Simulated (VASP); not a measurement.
# VW7S16 (a cell with a defect) in VASP: further runs

Runs on VW7S16 (a cell with a defect). Level: PBE. Tasks: electric field gradients.

Everything below comes from runs of VASP 6.6.1. Logs are shortened: lines on timing, memory, paths and dates and some standing lists are left out, and cuts for length are marked.

## Step 1: The cell of the first run

The cell holds a defect, 24 atoms: a = 6.360 Å, b = 6.360 Å, c = 12.500 Å, α = 90.00°, β = 90.00°, γ = 120.00°.

## Step 2: Electric field gradients, PBE

Contents of INCAR:

```
PREC = Accurate
ENCUT = 520
EDIFF = 1E-8
ISMEAR = -1
SIGMA = 0.01
LREAL = Auto
LASPH = T
NELM = 60
ALGO = Normal
ISIF = 2
LWAVE = F
LCHARG = F
GGA = PE
LEFG = T
NELECT = 206.0
NBANDS = 122
```

Contents of KPOINTS:

```
Automatic mesh
0
Gamma
  4 4 2
```

Contents of POSCAR:

```
VW7S16
1.0
    6.3600000000      0.0000000000      0.0000000000
   -3.1800000000      5.5079215680      0.0000000000
    0.0000000000      0.0000000000     12.5000000000
V W S
1 7 16
Direct
    0.1666666666      0.3333333334      0.2500000000
    0.1666666666      0.8333333334      0.2500000000
    0.6666666666      0.3333333334      0.2500000000
    0.6666666666      0.8333333334      0.2500000000
    0.3333333334      0.1666666666      0.7500000000
    0.3333333334      0.6666666666      0.7500000000
    0.8333333334      0.1666666666      0.7500000000
    0.8333333334      0.6666666666      0.7500000000
    0.1666666666      0.3333333334      0.6250000000
    0.1666666666      0.8333333334      0.6250000000
    0.6666666666      0.3333333334      0.6250000000
    0.6666666666      0.8333333334      0.6250000000
    0.3333333334      0.1666666666      0.1250000000
    0.3333333334      0.6666666666      0.1250000000
    0.8333333334      0.1666666666      0.1250000000
    0.8333333334      0.6666666666      0.1250000000
    0.1666666666      0.3333333334      0.8750000000
    0.1666666666      0.8333333334      0.8750000000
    0.6666666666      0.3333333334      0.8750000000
    0.6666666666      0.8333333334      0.8750000000
    0.3333333334      0.1666666666      0.3750000000
    0.3333333334      0.6666666666      0.3750000000
    0.8333333334      0.1666666666      0.3750000000
    0.8333333334      0.6666666666      0.3750000000
```

Potentials or basis: VASP PAW PBE potentials, release 64 (V_sv, W_sv, S).

The run is started by

```bash
$ cat potpaw_PBE.64/V_sv/POTCAR potpaw_PBE.64/W_sv/POTCAR potpaw_PBE.64/S/POTCAR > POTCAR
$ mpirun -np 1 vasp_std > vasp.out
```

OUTCAR:

```text
PREC = Accurate
   ENCUT = 520
   EDIFF = 1E-8
   ISMEAR = -1
   LREAL = Auto
   LASPH = T
   NELM = 60
   ISIF = 2
   GGA = PE
   NELECT = 206.0

 ion  position               nearest neighbor table
   1  0.167  0.333  0.250-  14 2.41  22 2.41  15 2.41  23 2.41  13 2.41  21 2.41   2 3.18   4 3.18
                             2 3.18   4 3.18   3 3.18   3 3.18
   2  0.167  0.833  0.250-  13 2.41  21 2.41  16 2.41  24 2.41  22 2.41  14 2.41   1 3.18   3 3.18
                             1 3.18   3 3.18   4 3.18   4 3.18
   3  0.667  0.333  0.250-  16 2.41  24 2.41  21 2.41  13 2.41  23 2.41  15 2.41   2 3.18   4 3.18
                             4 3.18   2 3.18   1 3.18   1 3.18
   4  0.667  0.833  0.250-  15 2.41  23 2.41  22 2.41  14 2.41  16 2.41  24 2.41   1 3.18   3 3.18
                             3 3.18   1 3.18   2 3.18   2 3.18
   5  0.333  0.167  0.750-  10 2.41  18 2.41  11 2.41  19 2.41   9 2.41  17 2.41   6 3.18   8 3.18
                             6 3.18   8 3.18   7 3.18   7 3.18
   6  0.333  0.667  0.750-   9 2.41  17 2.41  12 2.41  20 2.41  18 2.41  10 2.41   5 3.18   7 3.18
                             5 3.18   7 3.18   8 3.18   8 3.18
   7  0.833  0.167  0.750-  12 2.41  20 2.41  17 2.41   9 2.41  19 2.41  11 2.41   6 3.18   8 3.18
                             8 3.18   6 3.18   5 3.18   5 3.18
   8  0.833  0.667  0.750-  11 2.41  19 2.41  18 2.41  10 2.41  12 2.41  20 2.41   5 3.18   7 3.18
                             7 3.18   5 3.18   6 3.18   6 3.18
   9  0.167  0.333  0.625-   6 2.41   7 2.41   5 2.41
  10  0.167  0.833  0.625-   5 2.41   8 2.41   6 2.41
  11  0.667  0.333  0.625-   8 2.41   5 2.41   7 2.41
  12  0.667  0.833  0.625-   7 2.41   6 2.41   8 2.41
  13  0.333  0.167  0.125-   2 2.41   3 2.41   1 2.41
  14  0.333  0.667  0.125-   1 2.41   4 2.41   2 2.41
[... 8 lines left out ...]
  23  0.833  0.167  0.375-   4 2.41   1 2.41   3 2.41
  24  0.833  0.667  0.375-   3 2.41   2 2.41   4 2.41

  LATTYP: Found a hexagonal cell.
 ALAT       =     6.3600000000
 C/A-ratio  =     1.9654088050

  Lattice vectors:

 A1 = (   6.3600000000,   0.0000000000,   0.0000000000)
 A2 = (  -3.1800000000,   5.5079215680,   0.0000000000)
 A3 = (   0.0000000000,   0.0000000000,  12.5000000000)

Analysis of symmetry for initial positions (statically):
=====================================================================
 Subroutine PRICEL returns:
 Original cell was already a primitive cell.

 Routine SETGRP: Setting up the symmetry group for a
 hexagonal supercell.

 Subroutine GETGRP returns: Found 12 space group operations
 (whereof  2 operations were pure point group operations)
 out of a pool of 24 trial point group operations.

The static configuration has the point symmetry C_1h.
 The point group associated with its full space group is D_3h.

Analysis of symmetry for dynamics (positions and initial velocities):
=====================================================================
 Subroutine PRICEL returns:
 Original cell was already a primitive cell.

 Routine SETGRP: Setting up the symmetry group for a
 hexagonal supercell.

 Subroutine GETGRP returns: Found 12 space group operations
 (whereof  2 operations were pure point group operations)
 out of a pool of 24 trial point group operations.

The dynamic configuration has the point symmetry C_1h.
 The point group associated with its full space group is D_3h.

 Subroutine INISYM returns: Found 12 space group operations
 (whereof  2 operations are pure point group operations),
 and found     1 'primitive' translations

----------------------------------------------------------------------------------------

                                     Primitive cell

  volume of cell :     437.8798

  direct lattice vectors                    reciprocal lattice vectors
     6.360000000  0.000000000  0.000000000     0.157232704  0.090778344  0.000000000
    -3.180000000  5.507921568  0.000000000     0.000000000  0.181556688  0.000000000
     0.000000000  0.000000000 12.500000000     0.000000000  0.000000000  0.080000000

  length of vectors
     6.360000000  6.360000000 12.500000000     0.181556688  0.181556688  0.080000000
[... 117 lines left out ...]
   TEBEG  =    0.0;   TEEND  =   0.0 temperature during run
   PSTRESS=    0.0 pullay stress
   NELECT =     206.0000    total number of electrons
   NUPDOWN=      -1.0000    fix difference up-down
   EMIN   =  10.00;   EMAX   =-10.00  energy-range for DOS
   EFERMI =   0.00;   METHOD = LEGACY
   ISMEAR =    -1;   SIGMA  =   0.01  broadening in eV -4-tet -1-fermi 0-gaus
   EFERMI_NEDOS =   21; number of points for ismear=-14 and -15
   IALGO  =     38    algorithm
   IMIX   =      4    mixing-type and parameters
     AMIX     =   0.40;   BMIX     =  1.00
     AMIX_MAG =   1.60;   BMIX_MAG =  1.00
  volume/ion in A,a.u.               =      18.24       123.12
  Fermi-wavevector in a.u.,A,eV,Ry     =   1.273246  2.406086 22.057154  1.621155
  Thomas-Fermi vector in A             =   2.406080
   LORBIT       =      0    0 simple, 1 ext, 2 COOP (PROOUT), +10 PAW based schemes
   GGA     = PE    functional components
   LHFCALC =     F    Hartree Fock is set to
   AEXX    =    0.0000 exact exchange contribution
   IVDW    =     0    specifies the selected vdW correction
   LEPSILON=     F    determine dielectric tensor
   LRPA    =     F    only Hartree local field effects (RPA)
 non-spin polarized calculation
  energy-cutoff  :      520.00
  volume of cell :      437.88
 maximum number of plane-waves:     11806
 NGX is ok and might be reduce to    48
   NGX = 23   NGY = 23   NGZ = 47

 number of electron     206.0000038 magnetization

 Free energy of the ion-electron system (eV)
  ---------------------------------------------------
  ext. energy  EPLUGINS =         0.00000000
  ---------------------------------------------------
  free energy    TOTEN  =      -191.64284338 eV

  energy without entropy =     -191.64100971  energy(sigma->0) =     -191.64192654

 E-fermi :   6.2983     XC(G=0): -10.6864

 val. band max:        6.1066456046   @ k =   0.2500   0.2500   0.5000
 cond. band min:       6.3150618893   @ k =   0.2500   0.0000   0.5000
 fundamental gap:      0.2084162847
 Fermi energy:         6.2983086018

 k-point     1 :       0.0000    0.0000    0.0000
  band No.  band energies     occupation
      1     -67.8170      2.00000
      2     -67.8044      2.00000
      3     -67.8044      2.00000
      4     -67.7908      2.00000
      5     -67.7758      2.00000
      6     -67.7726      2.00000
[... 933 lines left out ...]
    114       8.7938      0.00000
    115       8.9653      0.00000
 [bands above 115 left out]

------------------------ aborting loop because EDIFF is reached ----------------------------------------

  FORCE on cell =-STRESS in cart. coord.  units (eV):
  Direction    XX          YY          ZZ          XY          YZ          ZX
  --------------------------------------------------------------------------------------
  -------------------------------------------------------------------------------------
  Total       -7.5088136     -7.5088136    -12.2941008      0.0000000      0.0000000      0.0000000
  in kB      -27.4743249    -27.4743249    -44.9834207      0.0000000      0.0000000      0.0000000
  external PRESSURE =     -33.3106901 kB  Pullay stress =       0.0000000 kB

 VOLUME and BASIS-vectors are now :
 -----------------------------------------------------------------------------
  energy-cutoff  :      520.00
  volume of cell :      437.88
      direct lattice vectors                 reciprocal lattice vectors
     6.360000000  0.000000000  0.000000000     0.157232704  0.090778344  0.000000000
    -3.180000000  5.507921568  0.000000000     0.000000000  0.181556688  0.000000000
     0.000000000  0.000000000 12.500000000     0.000000000  0.000000000  0.080000000

 POSITION                                       TOTAL-FORCE (eV/Angst)
 -----------------------------------------------------------------------------------
     -0.00000      1.83597      3.12500         0.000000      0.000000     -0.000000
     -1.59000      4.58993      3.12500         0.251552      0.145234     -0.000000
      3.18000      1.83597      3.12500         0.000000     -0.290467     -0.000000
      1.59000      4.58993      3.12500        -0.251552      0.145234     -0.000000
      1.59000      0.91799      9.37500        -0.005924      0.003420     -0.000000
      0.00000      3.67195      9.37500         0.000000     -0.006841     -0.000000
[... 16 lines left out ...]
      4.77000      0.91799      4.68750         0.361210      0.208545     -0.471243
      3.18000      3.67195      4.68750         0.000000      0.000000      0.052100
 -----------------------------------------------------------------------------------
    total drift:                               -0.000000      0.000000      0.000000

  FREE ENERGIE OF THE ION-ELECTRON SYSTEM (eV)
  ---------------------------------------------------
  free  energy   TOTEN  =      -191.6428433767 eV

  energy  without entropy=     -191.6410097132  energy(sigma->0) =     -191.64192654

 Electric field gradients (V/A^2)
---------------------------------------------------------------------
 ion       V_xx      V_yy      V_zz      V_xy      V_xz      V_yz
---------------------------------------------------------------------
   1      13.681    13.680   -27.360    -0.001    -0.000     0.000
   2      88.902    89.552  -178.454    -0.560    -0.000     0.000
   3      89.874    88.579  -178.454     0.001    -0.000     0.000
   4      88.903    89.550  -178.452     0.560    -0.000     0.000
   5      73.677    73.782  -147.459     0.091     0.000    -0.000
   6      73.835    73.624  -147.459     0.000     0.000    -0.000
[... 16 lines left out ...]
  23      18.759    20.374   -39.133    -1.398     2.858     1.650
  24      22.800    22.801   -45.601     0.001    -0.000     0.000
---------------------------------------------------------------------

 Electric field gradients after diagonalization (V/A^2)
 (convention: |V_zz| > |V_xx| > |V_yy|)
----------------------------------------------------------------------
 ion       V_xx      V_yy      V_zz     asymmetry (V_yy - V_xx)/ V_zz
----------------------------------------------------------------------
   1      13.681    13.679   -27.360       0.000
   2      89.874    88.579  -178.454       0.007
   3      89.874    88.579  -178.454       0.007
   4      89.873    88.579  -178.452       0.007
   5      73.835    73.624  -147.459       0.001
   6      73.835    73.624  -147.459       0.001
[... 16 lines left out ...]
  23      21.181    18.142   -39.323       0.077
  24      22.801    22.800   -45.601       0.000
----------------------------------------------------------------------

           NMR quadrupolar parameters

 Cq : quadrupolar parameter    Cq=e*Q*V_zz/h
 eta: asymmetry parameters     (V_yy - V_xx)/ V_zz
 Q  : nuclear electric quadrupole moment in mb (millibarn)
----------------------------------------------------------------------
 ion       Cq(MHz)       eta       Q (mb)
----------------------------------------------------------------------
   1      -0.066       0.000       1.000
   2      -0.431       0.007       1.000
   3      -0.431       0.007       1.000
   4      -0.431       0.007       1.000
   5      -0.357       0.001       1.000
   6      -0.357       0.001       1.000
[... 16 lines left out ...]
  23      -0.095       0.077       1.000
  24      -0.110       0.000       1.000
----------------------------------------------------------------------
```

Wall time 33 min (1 thread of Intel Xeon 8259CL, shared host); peak memory 0.66 GiB.

What came out:

```yaml
Free_energy: -191.6428 eV
Largest_force: 0.629 eV/Å
Largest_electric_field_gradient_by_atom: V -27.4; W -178.5, -147.5, -145.8 (each value once); S -41.6, -40.5, -39.3, -45.6 (each value once) V/Å²
```

Forces in eV/Å, atoms in the order of the input:
```
V    0.000  0.000  0.000
W    0.252  0.145  0.000
W    0.000 -0.290  0.000
W   -0.252  0.145  0.000
W   -0.006  0.003  0.000
W    0.000 -0.007  0.000
W    0.006  0.003  0.000
W    0.000  0.000  0.000
S    0.000  0.000 -0.017
S    0.008  0.005 -0.020
S    0.000 -0.009 -0.020
S   -0.008  0.005 -0.020
S   -0.361  0.209  0.471
S    0.000 -0.417  0.471
S    0.361  0.209  0.471
S    0.000  0.000 -0.052
S    0.000  0.000  0.017
S    0.008  0.005  0.020
S    0.000 -0.009  0.020
S   -0.008  0.005  0.020
S   -0.361  0.209 -0.471
S    0.000 -0.417 -0.471
S    0.361  0.209 -0.471
S    0.000  0.000  0.052
```

Levels at points of the mesh, in eV from the Fermi level:
```
           k point  band 100  band 101  band 102  band 103  band 104  band 105  band 106  band 107
(0.00, 0.00, 0.00)     -0.72     -0.72     -0.70     -0.28      0.67      2.12      2.12      2.56
(0.50, 0.00, 0.00)     -0.61     -0.61     -0.44     -0.32     -0.25      1.86      2.00      2.04
(0.00, 0.00, 0.50)     -0.73     -0.73     -0.66      0.33      0.46      2.12      2.12      2.59
(0.50, 0.00, 0.50)     -0.60     -0.60     -0.43     -0.32     -0.25      1.99      2.09      2.19
```

Electric field gradients, principal values (V/Å²):
```csv
atom,least,middle,greatest (by size)
1 V,13.679,13.681,-27.360
2 W,88.579,89.874,-178.454
3 W,88.579,89.874,-178.454
4 W,88.579,89.873,-178.452
5 W,73.624,73.835,-147.459
6 W,73.624,73.835,-147.459
7 W,73.624,73.835,-147.459
8 W,72.875,72.875,-145.751
9 S,20.802,20.803,-41.605
10 S,20.186,20.304,-40.490
11 S,20.186,20.304,-40.490
12 S,20.187,20.303,-40.490
13 S,18.141,21.182,-39.323
14 S,18.142,21.181,-39.323
15 S,18.142,21.181,-39.323
16 S,22.800,22.801,-45.601
17 S,20.802,20.803,-41.605
18 S,20.186,20.304,-40.490
19 S,20.186,20.304,-40.490
20 S,20.187,20.303,-40.490
21 S,18.141,21.182,-39.323
22 S,18.142,21.181,-39.323
23 S,18.142,21.181,-39.323
24 S,22.800,22.801,-45.601
```

Caveat: the cell carries a net charge on a neutralising background, which shifts energy and pressure; the cell is charged against a uniform background, so pressure and absolute levels hang on convention; without QUAD_EFG the Cq values of the log hold for a quadrupole moment of 1 mb, not for the nuclei; spin-orbit coupling is left out, which moves the levels of the heavy elements; the run has no spin polarisation.

(Continued in part 2 of 2.)
